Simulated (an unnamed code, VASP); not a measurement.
# One calculation of GaOs4, two programs

```
CELL_PARAMETERS angstrom
0.00000 0.00000 2.72553
-4.04077 -3.74837 0.00000
8.08154 -7.49675 0.00000
ATOMIC_POSITIONS crystal
Ga 0.50000 0.00000 0.50000
Ga 0.50000 0.00000 0.00000
Os 0.00000 0.29506 0.14753
Os 0.00000 0.29506 0.64753
Os 0.00000 0.70494 0.35247
Os 0.00000 0.70494 0.85247
Os 0.50000 0.30856 0.34572
Os 0.50000 0.30856 0.84572
Os 0.50000 0.69144 0.15428
Os 0.50000 0.69144 0.65428
```

Alike in both runs: task single point; functional PBE; k mesh 8 × 4 × 2; occupations gaussian, width 0.2 eV; no spin polarisation.

|  | VASP | unnamed code |
| --- | --- | --- |
| version | VASP 6.6.1 | unnamed code |
| potentials or method | VASP PAW PBE potentials, release 64 (Ga_d, Os) | scalar-relativistic, plane waves, PAW |
| plane-wave cutoff (eV) | 520 | 420 |
| valence electrons in the cell | 90 | 154 |

|  | VASP | unnamed code | unnamed code less VASP |
| --- | --- | --- | --- |
| gap on the k mesh at the Fermi level (eV) | none | none | - |
| pressure (GPa) | 0.0 | 0.0 | +0.05 |
| traceless stress, the component that is largest in VASP (GPa) | 0.27 | 0.24 | -0.037 |
| rms of the force components (eV/Å) | 0.020 | 0.033 | +0.0131 |

Atom by atom the forces differ by 0.017 eV/Å (rms over components). A gap of «none» marks a metal or a gap that the smearing closes. VASP's potentials hold 90 valence electrons a cell and the unnamed code's 154, so a difference there can come from the potentials and not from the codes.

Spin-orbit coupling is off throughout.

Time and hardware:

|  | VASP | unnamed code |
| --- | --- | --- |
| wall time | not given | 20 s |
| run on | 1 core | 1 thread |
| processor | AMD EPYC 9R45 (Zen 5) | Intel Xeon at 2.7 GHz |
| launch command | `mpirun -np 1 vasp_std > vasp.out` | `dft run input.yaml --threads 1 --pin off --max-ram 2560MiB --backend cpu --events-out ev --progress --plain --runs-dir out` |

Each time is that of a single run on a shared host, so it is rough. A time includes anything else that the run computed. The unnamed code was a development build.
